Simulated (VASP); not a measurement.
A run of VASP 6.6.1 is set up as follows.

The input INCAR:

```
ALGO = Normal
EDIFF = 1E-7
ENCUT = 520
ISIF = 2
ISMEAR = 0
LASPH = True
LCHARG = False
LREAL = False
LWAVE = False
NBANDS = 33
NELM = 60
PREC = Accurate
SIGMA = 0.05
```

The input KPOINTS:

```
k-points
0
Gamma
  8 8 10
```

File POSCAR:

```
TiO2
1.0
    4.7688070912      0.0000000000      0.0000000000
    0.0000000000      4.7688070912      0.0000000000
    0.0000000000      0.0000000000      2.9380620489
Ti O
2 4
Direct
    0.0000000000      0.0000000000      0.0000000000
    0.5000000000      0.5000000000      0.5000000000
    0.3039457556      0.3039457556      0.0000000000
    0.1960542444      0.8039457556      0.5000000000
    0.6960542444      0.6960542444      0.0000000000
    0.8039457556      0.1960542444      0.5000000000
```

Potentials or basis: VASP PAW LDA potentials, release 64 (Ti_sv, O).

The run is started by

```console
$ cat potpaw_LDA.64/Ti_sv/POTCAR potpaw_LDA.64/O/POTCAR > POTCAR
$ mpirun -np 1 vasp_std > vasp.out
```

Task: Estimate the pressure.

Result: -19.1 GPa.

Task: Estimate the band gap on the k mesh.

Result: 1.67 eV.

Task: Estimate the largest force.

Result: 0.522 eV/Å.

Forces on the atoms (eV/Å):
```
Ti   0.000  0.000  0.000
Ti   0.000  0.000  0.000
O    0.369  0.369  0.000
O   -0.369  0.369  0.000
O   -0.369 -0.369  0.000
O    0.369 -0.369  0.000
```

Caveat: the cell stands under tension. A hybrid or GW would open this gap; LDA tends to underestimate it.

Run time: the LDA single point behind this (6 atoms in its input) needed 2.1 min (wall time) on one MPI rank of Intel Xeon 6975P-C (Granite Rapids). The host was shared, so the time is rough.
